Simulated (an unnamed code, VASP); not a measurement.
**One calculation of Ti3Al, two programs**

Contents of INCAR:

```
ALGO = All ; EDIFF = 1E-6
ENCUT = 550 ; GGA = PS
GGA_COMPAT = F ; ISEARCH = 1
ISIF = 2 ; ISMEAR = 0
KPAR = 4 ; LASPH = T
LCHARG = F ; LREAL = F
LWAVE = F ; NBANDS = 28
NELM = 300 ; PREC = Accurate
SIGMA = 0.15
```

File KPOINTS:

```
k-points
0
Gamma
  18 18 6
```

File POSCAR:

```
Ti3Al
1.0
    2.9879223312      0.0000000000      0.0000000000
   -1.4939611656      2.5876166434      0.0000000000
    0.0000000000      0.0000000000      8.3527368769
Ti Al
3 1
Direct
    0.6666666667      0.3333333333      0.0000000000
    0.3333333333      0.6666666667      0.7511732072
    0.3333333333      0.6666666667      0.2488267928
    0.6666666667      0.3333333333      0.5000000000
```

Input for the unnamed code:

```yaml
crystal:
  lattice:
    - [2.9879223312, 0.0, 0.0]
    - [-1.4939611656, 2.5876166434, 0.0]
    - [0.0, 0.0, 8.3527368769]
  atoms:
    - { symbol: Ti, position: [0.6666666667, 0.3333333333, 0.0] }
    - { symbol: Ti, position: [0.3333333333, 0.6666666667, 0.7511732072] }
    - { symbol: Ti, position: [0.3333333333, 0.6666666667, 0.2488267928] }
    - { symbol: Al, position: [0.6666666667, 0.3333333333, 0.5] }
basis:
  ecutwfc: 520.0
kpoints:
  mp_grid: { grid: [18, 18, 6] }
hamiltonian:
  xc: pbesol
  pseudopotentials: { kind: paw, paw: { folder: soft_1 } }
scf:
  occupations: { method: gaussian, width: 0.15 }
output:
  forces: true
  stress: true
  eigenvalues: true
```

Alike in both runs: task single point; functional PBEsol; k mesh 18 × 18 × 6; occupations gaussian, width 0.15 eV; no spin polarisation.

|  | VASP | unnamed code |
| --- | --- | --- |
| version | VASP 6.6.1 | unnamed code |
| potentials or method | VASP PAW PBE potentials, release 64 (Ti_sv, Al) | scalar-relativistic, plane waves, PAW |
| plane-wave cutoff (eV) | 550 | 520 |
| valence electrons in the cell | 39 | 39 |

|  | VASP | unnamed code | unnamed code less VASP |
| --- | --- | --- | --- |
| gap on the k mesh at the Fermi level (eV) | none | none | - |
| pressure (GPa) | 4.8 | 4.9 | +0.12 |
| traceless stress, the component that is largest in VASP (GPa) | 12.61 | 12.61 | 0.000 |
| rms of the force components (eV/Å) | 0.032 | 0.028 | -0.0044 |

VASP's potentials were made for PBE, not for PBEsol, and the unnamed code warns of the same on its side. Atom by atom the forces differ by 0.004 eV/Å (rms over components). A gap of «none» marks a metal or a gap that the smearing closes. With one functional, cell and mesh, what is left measures potentials, basis and numerics.

Cost of the runs:

|  | unnamed code | VASP |
| --- | --- | --- |
| wall time | 22 s | not given |
| run on | 2 threads | 4 cores (one MPI rank each) |
| processor | Arm Neoverse N1 | AMD EPYC 7R43 (Zen 3) |
| launch command | `dft run input.yaml --threads 2 --pin off --max-ram 4096MiB --backend cpu --events-out ev --progress --plain --runs-dir out` | `mpirun -np 4 vasp_std > vasp.out` |

Each time is that of a single run on a host shared with other jobs, which can slow it. A run may also have computed things that aren't shown. The unnamed code was a development build. These times show the scale of the cost.
